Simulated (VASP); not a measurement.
**SrTiO3: single point with PBE**

Crystal: SrTiO3.

```
Sr Ti O
1.0
     3.93652    0.00000    0.00000
     0.00000    3.93652    0.00000
     0.00000    0.00000    3.93652
Sr Ti O
1 1 3
Direct
  0.00000 0.00000 0.00000
  0.50000 0.50000 0.50000
  0.50000 0.50000 0.00000
  0.00000 0.50000 0.50000
  0.50000 0.00000 0.50000
```

| Item | Value |
| --- | --- |
| Program | VASP 6.6.1 |
| Task | single point |
| Functional | PBE |
| Potentials or basis | VASP PAW PBE potentials, release 64 (Sr_sv, Ti_sv, O) |
| Cutoff | 600 eV |
| k mesh | 8 × 8 × 8 |
| Occupations | gaussian, width 0.02 eV |
| Spin | no spin polarisation |
| Dipole correction | no |
| Further INCAR settings | ALGO = Normal; EDIFF = 1e-06; NBANDS = 28 |

| Item | Value |
| --- | --- |
| Pressure | 0.4 GPa |
| Band gap on the k mesh | 1.81 eV (least direct gap 2.18 eV) |

Levels at points of the mesh, in eV from the valence-band top:
| k point | band 17 | band 18 | band 19 | band 20 | band 21 | band 22 | band 23 | band 24 |
| --- | --- | --- | --- | --- | --- | --- | --- | --- |
| (0.00, 0.00, 0.00) | -1.13 | -0.37 | -0.37 | -0.37 | 1.81 | 1.81 | 1.81 | 4.14 |
| (0.50, 0.00, 0.00) | -2.29 | -1.91 | -0.73 | -0.73 | 1.97 | 3.66 | 3.66 | 4.15 |
| (0.50, 0.50, 0.00) | -1.74 | -1.54 | -1.54 | -0.09 | 3.66 | 3.66 | 4.11 | 5.08 |
| (0.50, 0.50, 0.50) | -3.67 | 0.00 | 0.00 | 0.00 | 4.31 | 4.31 | 4.31 | 6.85 |

It used 85 s of CPU time on 1 thread of Intel Xeon 8481C, with other jobs on the host.

A k mesh can miss the band edges.
